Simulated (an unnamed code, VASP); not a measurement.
**One calculation of Sc3Al, two programs**

```
Sc Al
1.0
     4.42690    0.00000    0.00000
     0.00000    4.42690    0.00000
     0.00000    0.00000    4.42690
Sc Al
3 1
Direct
  0.50000 0.00000 0.50000
  0.00000 0.50000 0.50000
  0.50000 0.50000 0.00000
  0.00000 0.00000 0.00000
```

Alike in both runs: functional r2SCAN; k mesh 10 × 10 × 10; occupations gaussian, width 0.1 eV; no spin polarisation.

The unnamed code relaxed the structure, and its values are those at the end. VASP's run is a single point on that final structure, the one shown.

|  | VASP | unnamed code |
| --- | --- | --- |
| version | VASP 6.6.1 | unnamed code |
| potentials or method | VASP PAW PBE potentials, release 64 (Sc_sv, Al) | scalar-relativistic, plane waves, PAW |
| plane-wave cutoff (eV) | 520 | 500 |
| valence electrons in the cell | 36 | 36 |

|  | VASP | unnamed code | unnamed code less VASP |
| --- | --- | --- | --- |
| gap on the k mesh at the Fermi level (eV) | none | none | - |
| pressure (GPa) | 0.2 | 0.0 | -0.18 |

VASP's potentials were made for PBE, not for r2SCAN. A gap of «none» marks a metal or a gap that the smearing closes.

How long it took:

- unnamed code: 20 s of wall time on 2 threads of an Intel Xeon Platinum 8488C (Sapphire Rapids), started by `dft run input.yaml --threads 2 --pin off --max-ram 5120MiB --backend cpu --events-out ev --progress --plain --runs-dir out`.

Each time is that of a single run on a host shared with other jobs, which can slow it. The unnamed code's time covers its whole relaxation, of 4 steps. The unnamed code was a development build. These times show the scale of the cost.
